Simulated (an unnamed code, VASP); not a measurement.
**Two plane-wave programs on Yb**

```
Yb
1.0
     0.00000    2.74310    2.74310
     2.74310    0.00000    2.74310
     2.74310    2.74310    0.00000
Yb
1
Direct
  0.00000 0.00000 0.00000
```

Alike in both runs: task single point; functional PBEsol; k mesh 7 × 7 × 7; occupations fermi-dirac, width 0.05 eV; collinear spin; fixed moment 1.2 μB.

```csv
,VASP,unnamed code
version,VASP 6.6.1,unnamed code
potentials or method,"VASP PAW PBE potentials, release 64 (Yb)",unnamed-code PAW
plane-wave cutoff (eV),520,420
valence electrons in the cell,24,24
```

```tsv
	VASP	unnamed code	unnamed code less VASP
pressure (GPa)	-4.5	-3.5	+0.95
net moment per atom (μB)	1.20	1.20	0.000
size of the moment on the site where the two differ most (μB)	0.54	0.76	+0.226
```

VASP's potentials were made for PBE, not for PBEsol. Site moments also hang on the region over which each program counts them. The functional is the same, so the differences come from potentials, cutoffs and numerics.

Spin-orbit coupling is off throughout.

Cost of the runs:

|  | VASP | unnamed code |
| --- | --- | --- |
| wall time | not given | 1.2 s |
| run on | 1 core | 2 threads |
| processor | virtual AMD Turin | Intel Xeon Platinum 8488C (Sapphire Rapids) |
| launch command | `mpirun -np 1 vasp_std > vasp.out` | `dft run input.yaml --threads 2 --pin off --max-ram 5632MiB --backend cpu --events-out ev --progress --plain --runs-dir out` |

Each run was timed once on a host shared with other jobs, which can slow it. A run may also have computed things that aren't shown. The unnamed code was a development build.
